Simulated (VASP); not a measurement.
Input of a VASP 6.6.1 run:

INCAR

```
SYSTEM = Si16C15
  ALGO = Normal
  EDIFF = 1E-6
  ENCUT = 520
  GGA = PE
  GGA_COMPAT = .False.
  ISIF = 2
  ISMEAR = -1
  LASPH = .True.
  LCHARG = .False.
  LREAL = Auto
  LWAVE = .False.
  NBANDS = 83
  NELM = 120
  PREC = Accurate
  SIGMA = 0.01
```

The input KPOINTS:

```
k-points
0
Gamma
  1 1 1
  0 0 0
```

POSCAR

```
Si16C15
1.0
    6.1879230300      0.0000000600      0.0000000000
   -3.0939615600      5.3588985100      0.0000000000
    0.0000000000      0.0000000000     10.1287833600
Si C
16 15
Direct
    0.3411316684      0.1782758113      0.9498576145
    0.1639179814      0.3318269579      0.4357968616
   -0.0330556341     -0.0313952574      0.6737428137
    0.0029156448      0.0031489680      0.1863621654
    0.3286879211      0.6721575289      0.9438076282
    0.1700112925      0.8346997021      0.4343045797
   -0.0189216781      0.4791585428      0.6900287776
   -0.0004463006      0.5025877977      0.1887367843
    0.8361222807      0.1702032513      0.9363879810
    0.6656341780      0.3349492357      0.4362473599
    0.5242047314     -0.0306395113      0.6767518621
    0.5033170923      0.0069646719      0.1875048495
    0.8161179572      0.6518229342      0.9456631324
    0.6720377928      0.8368898854      0.4365823459
    0.5194197806      0.5581490232      0.6725797915
    0.4948777896      0.5056018443      0.1948838207
    0.7252462450      0.5121246374      0.7783656457
    0.1589478933      0.3324722398      0.2495210836
    0.0050574173      0.0000106365      0.4896282035
    0.0018420966     -0.0011332553     -0.0060796048
    0.3131493291      0.6615411683      0.7533366772
    0.1710902509      0.8361158513      0.2462334232
   -0.0020085588      0.5013366077      0.5010283881
   -0.0015533336      0.5011578396      0.0022848746
    0.8444874808      0.1558990057      0.7490252018
    0.6657686216      0.3403940113      0.2488483474
    0.5034983322      0.0012181551      0.4942791076
    0.5037750659      0.0075784174     -0.0018189746
    0.6723401141      0.8429590430      0.2465299050
    0.4969912071      0.5001802078      0.4902598687
    0.4886684581      0.5071726896      0.0117734772
```

Potentials or basis: VASP PAW PBE potentials, release 64 (Si, C).

Launch:

```bash
$ cat potpaw_PBE.64/Si/POTCAR potpaw_PBE.64/C/POTCAR > POTCAR
$ mpirun -np 1 vasp_gam > vasp.out
```

**Question.** What does it give for the largest force?

**Answer.** 1.477 eV/Å.

**Question.** Predict the pressure.

**Answer.** 4.9 GPa.

**Question.** Predict the band gap on the k mesh.

**Answer.** 1.34 eV.

Forces in eV/Å, atoms in the order of the input:
```
Si  -0.111 -0.201  0.108
Si  -0.010  0.013  0.045
Si  -0.416 -0.217  0.006
Si  -0.007 -0.005  0.056
Si   0.005 -0.040 -0.025
Si  -0.025  0.000  0.035
Si  -0.261 -0.096  0.207
Si   0.006  0.000  0.050
Si  -0.002 -0.018  0.072
Si  -0.045 -0.026  0.015
Si   0.248 -0.294 -0.045
Si  -0.016 -0.018  0.023
Si   0.055  0.048  0.028
Si  -0.029 -0.061  0.058
Si   0.070  0.410 -0.139
Si   0.000 -0.051 -0.096
C    0.822  1.041 -0.651
C    0.012  0.020  0.013
C   -0.035  0.003 -0.005
C   -0.041 -0.034  0.173
C   -0.100 -0.163  0.061
C   -0.009 -0.006  0.048
C   -0.066 -0.008  0.103
C   -0.001  0.004  0.068
C   -0.036 -0.024  0.123
C    0.016 -0.017 -0.015
C   -0.017 -0.015 -0.026
C   -0.017 -0.032 -0.009
C   -0.004 -0.070 -0.037
C   -0.022 -0.052 -0.035
C    0.035 -0.090 -0.211
```

Caveat: the k points lie up to 1.17 Å⁻¹ apart, too coarse for converged energies, forces and pressures.

Timing: the PBE single point behind this (31 atoms in its input) took 93 s on one MPI rank of Intel Xeon 8481C. The host was shared with other jobs, which can slow a run.
